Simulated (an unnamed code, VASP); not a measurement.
## Two plane-wave programs on BP

```
B P
1.0
     5.26405    0.00000    0.00000
    -2.63202    4.55880    0.00000
     0.00000    0.00000    8.93339
B P
6 6
Direct
  0.80000 0.40000 0.08333
  0.60000 0.40000 0.41667
  0.40000 0.80000 0.25000
  0.60000 0.20000 0.75000
  0.20000 0.60000 0.58333
  0.40000 0.60000 0.91667
  0.60000 0.20000 0.25000
  0.20000 0.60000 0.08333
  0.40000 0.60000 0.41667
  0.80000 0.40000 0.58333
  0.60000 0.40000 0.91667
  0.40000 0.80000 0.75000
```

Alike in both runs: task relaxation of cell and atoms; functional PBE; k mesh 6 × 6 × 2; occupations gaussian, width 0.1 eV; no spin polarisation.

|  | VASP | unnamed code |
| --- | --- | --- |
| version | VASP 6.6.1 | unnamed code |
| potentials or method | VASP PAW PBE potentials, release 64 (B, P) | scalar-relativistic, plane waves, PAW |
| plane-wave cutoff (eV) | 600 | 420 |
| valence electrons in the cell | 48 | 48 |

```csv
,VASP,unnamed code,unnamed code less VASP
"gap on the k mesh at the Fermi level, each at its own relaxed structure (eV)",0.07,0.08,+0.006
relaxed volume (Å³/atom),18.00,18.00,-0.004
relaxed length of the cell vector where the two differ most in proportion (Å),9.740,9.731,-0.0089
```

How long it took:

|  | VASP | unnamed code |
| --- | --- | --- |
| wall time | not given | 140 s |
| run on | 1 core | 1 thread |
| processor | Intel Xeon Platinum 8259CL (Skylake/Cascade Lake) | Arm Neoverse N1 |
| launch command | `mpirun -np 1 vasp_std > vasp.out` | `dft run input.yaml --threads 1 --pin off --max-ram 2560MiB --backend cpu --events-out ev --progress --plain --runs-dir out` |

Each time is that of a single run on a host shared with other jobs, which can slow it. The unnamed code's time covers its whole relaxation, of 8 steps. The unnamed code was a development build.
